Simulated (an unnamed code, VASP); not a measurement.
SrO in VASP and in the unnamed code

```
CELL_PARAMETERS angstrom
0.00000 2.60864 2.60864
2.60864 0.00000 2.60864
2.60864 2.60864 0.00000
ATOMIC_POSITIONS crystal
Sr 0.00000 0.00000 0.00000
O 0.50000 0.50000 0.50000
```

Alike in both runs: task single point; functional HSE06; k mesh 4 × 4 × 4; occupations fermi-dirac, width 0.05 eV; no spin polarisation.

```csv
,VASP,unnamed code
version,VASP 6.6.1,unnamed-code development build
potentials or method,"VASP PAW PBE potentials, release 64 (Sr_sv, O), cutoff 520 eV","plane waves, PAW datasets (generated hard set"
valence electrons in the cell,16,16
```

VASP gave:

* gap on the k mesh at the Fermi level (eV): 4.75

Task: Estimate the unnamed code's values.

Result: gap on the k mesh at the Fermi level (eV): 4.79.

The k mesh is coarse, so the values compare programs but aren't converged.

The command was `mpirun -np 1 vasp_std > vasp.out`.
